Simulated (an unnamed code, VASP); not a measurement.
# Se: VASP beside the unnamed code

```
Se
1.0
     5.64287    3.25791    1.46642
    -5.64287    3.25791    1.46642
     0.00000   -6.51583    1.46642
Se
6
Direct
  0.28066 0.16251 0.91818
  0.91818 0.28066 0.16251
  0.16251 0.91818 0.28066
  0.71934 0.83749 0.08182
  0.08182 0.71934 0.83749
  0.83749 0.08182 0.71934
```

Change from the starting cell: volume scaled by 0.98, PAW files.

Alike in both runs: task electric field gradients; functional PBE; k mesh 6 × 6 × 6; occupations fermi-dirac, width 0.01 eV; no spin polarisation.

|  | VASP | unnamed code |
| --- | --- | --- |
| version | VASP 6.6.1 | unnamed code |
| potentials or method | VASP PAW PBE potentials, release 64 (Se) | PAW with the unnamed code's default frozen-core files, scalar-relativistic |
| plane-wave cutoff (eV) | 520 | 420 |
| valence electrons in the cell | 36 | 96 |

|  | VASP | unnamed code | unnamed code less VASP |
| --- | --- | --- | --- |
| gap on the k mesh at the Fermi level (eV) | 1.23 | 1.23 | +0.004 |
| pressure (GPa) | 4.1 | 3.9 | -0.15 |
| traceless stress, the component that is largest in VASP (GPa) | -0.76 | -0.70 | +0.057 |
| rms of the force components (eV/Å) | 0.432 | 0.408 | -0.0235 |
| size of Vzz on the site where it differs most (V/Å²) | 549.7 | 569.1 | +19.36 |

Atom by atom the forces differ by 0.024 eV/Å (rms over components). VASP's potentials hold 36 valence electrons a cell and the unnamed code's 96, so a difference there can come from the potentials and not from the codes.

Time and hardware:

- unnamed code: 7.4 s of wall time on 2 threads of an Intel Xeon Platinum 8488C (Sapphire Rapids), started by `dft run input.yaml --threads 2 --pin off --max-ram 6144MiB --backend cpu --events-out ev --progress --plain --runs-dir out`.

Each time is that of a single run on a host shared with other jobs, which can slow it. A time includes anything else that the run computed. The unnamed code was a development build.
